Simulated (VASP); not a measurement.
**Al16Ni16H: single point with PBE**

Al16Ni16H, a slab with vacuum:

```
Al Ni H
1.0
     5.78617    0.00000    0.00000
     0.00000    8.18288    0.00000
     0.00000    0.00000   25.13716
Al Ni H
16 16 1
Direct
  0.00000 0.25000 0.33814
  0.00000 0.75000 0.33814
  0.50000 0.25000 0.33814
  0.50000 0.75000 0.33814
  0.00000 0.50000 0.41953
  0.00000 0.00000 0.41953
  0.50000 0.50000 0.41953
  0.50000 0.00000 0.41953
  0.00039 0.74763 0.50074
  0.99855 0.24794 0.50108
  0.49961 0.74763 0.50074
  0.50145 0.24794 0.50108
  0.99918 0.99848 0.58451
  0.00173 0.50071 0.58494
  0.50082 0.99848 0.58451
  0.49827 0.50071 0.58494
  0.25000 0.50000 0.33814
  0.25000 0.00000 0.33814
  0.75000 0.50000 0.33814
  0.75000 0.00000 0.33814
  0.25000 0.75000 0.41953
  0.25000 0.25000 0.41953
  0.75000 0.75000 0.41953
  0.75000 0.25000 0.41953
  0.25000 0.99933 0.49999
  0.25000 0.49792 0.49941
  0.75000 0.99680 0.49940
  0.75000 0.49569 0.50123
  0.25000 0.25046 0.57705
  0.25000 0.75094 0.57825
  0.75000 0.24843 0.58055
  0.75000 0.74810 0.57706
  0.75000 0.12298 0.62737
```

| Quantity | Value |
| --- | --- |
| Program | VASP 6.6.1 |
| Task | single point |
| Functional | PBE |
| Potentials or basis | VASP PAW PBE potentials, release 64 (Al, Ni, H) |
| Cutoff | 520 eV |
| k mesh | 5 × 4 × 1 |
| Occupations | gaussian, width 0.1 eV |
| Spin | no spin polarisation |
| Dipole correction | yes |
| Further INCAR settings | LREAL = Auto; ALGO = Fast; EDIFF = 1e-06; NBANDS = 126 |

| Quantity | Value |
| --- | --- |
| Largest force | 0.644 eV/Å |
| Band gap on the k mesh | zero (an odd number of electrons rules out a gap without spin polarisation) |

Forces on the atoms (eV/Å):
```
Al   0.017 -0.018 -0.465
Al  -0.028  0.006 -0.464
Al  -0.017 -0.018 -0.465
Al   0.028  0.006 -0.464
Al  -0.046 -0.033 -0.405
Al  -0.002 -0.001 -0.470
Al   0.046 -0.033 -0.405
Al   0.002 -0.001 -0.470
Al  -0.001 -0.003 -0.007
Al  -0.002  0.001 -0.007
Al   0.001 -0.003 -0.007
Al   0.002  0.001 -0.007
Al  -0.002 -0.001 -0.004
Al  -0.003  0.001 -0.014
Al   0.002 -0.001 -0.004
Al   0.003  0.001 -0.014
Ni   0.000 -0.023  0.583
Ni   0.000 -0.002  0.620
Ni   0.000  0.027  0.643
Ni   0.000  0.015  0.547
Ni   0.000  0.030  0.269
Ni   0.000  0.006  0.358
Ni   0.000  0.031  0.295
Ni   0.000  0.009  0.273
Ni   0.000 -0.002  0.000
Ni   0.000 -0.002  0.004
Ni   0.000  0.005  0.008
Ni   0.000  0.002  0.003
Ni   0.000  0.002  0.019
Ni   0.000 -0.003  0.022
Ni   0.000  0.044 -0.025
Ni   0.000 -0.002  0.017
H    0.000 -0.042  0.036
```

Levels at points of the mesh, in eV from the Fermi level:
```
           k point  band 101  band 102  band 103  band 104  band 105  band 106  band 107  band 108  band 109  band 110
(0.00, 0.00, 0.00)     -0.72     -0.56     -0.50     -0.42     -0.32     -0.11      0.07      0.19      0.24      0.86
(0.00, 0.50, 0.00)     -0.51     -0.44     -0.33     -0.29     -0.20     -0.14      0.06      0.11      0.17      0.19
```

Run time: 94 min on 1 thread of Oxide Virtual Turin-like Processor, with other jobs on the host, peak memory 1.7 GiB.

Spin polarisation is off, so any magnetic state and its effect on volume and gap are missing.
